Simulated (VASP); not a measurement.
Input of a VASP 6.6.1 run:

Contents of INCAR:

```
PREC = Accurate ; ENCUT = 1340
EDIFF = 1E-6 ; ISMEAR = 0
SIGMA = 0.01 ; LREAL = False
LASPH = True ; NELM = 120
ALGO = Normal ; ISIF = 2
LWAVE = False ; LCHARG = True
GGA = PE ; LELF = True
LVHAR = True ; NBANDS = 28
GGA_COMPAT = False
```

Contents of KPOINTS:

```
Automatic mesh
0
Gamma
  4 4 4
```

File POSCAR:

```
BaTiO3
1.0
    3.9738700000      0.0491400000     -0.0376400000
    0.0491400000      4.2095200000     -0.0094600000
   -0.0378100000     -0.0095100000      3.9934200000
Ba Ti O
1 1 3
Direct
    0.0034659472      0.9971186583      0.0281126905
    0.5262100000      0.5032200000      0.4668900000
    0.4648300000      0.5315200000      0.0142500000
    0.4559600000      0.9838900000      0.4934600000
    0.0050800000      0.4811500000      0.5275000000
```

Potentials or basis: VASP PAW PBE potentials, release 64 (Ba_sv, Ti_sv, O_h).

Launch:

```bash
$ cat potpaw_PBE.64/Ba_sv/POTCAR potpaw_PBE.64/Ti_sv/POTCAR potpaw_PBE.64/O_h/POTCAR > POTCAR
$ mpirun -np 1 vasp_std > vasp.out
```

(1) Estimate the largest force.

(2) What does it give for the band gap on the k mesh?

(3) Predict the pressure.

Answers

(1) 1.615 eV/Å.

(2) 2.11 eV (least direct gap 2.44 eV).

(3) 1.2 GPa.

Caveat: the stress differs along the axes, from -4 to 6 GPa; spin-orbit coupling is left out, which moves the levels of the heavy elements; forces of over 1 eV/Å act on the atoms, so gaps and moduli don't describe the material at rest.

Timing: the PBE single point behind this (5 atoms in its input) took 6 min on one MPI rank of AMD EPYC 7R13 (Zen 3). The host was shared with other jobs, which can slow a run.
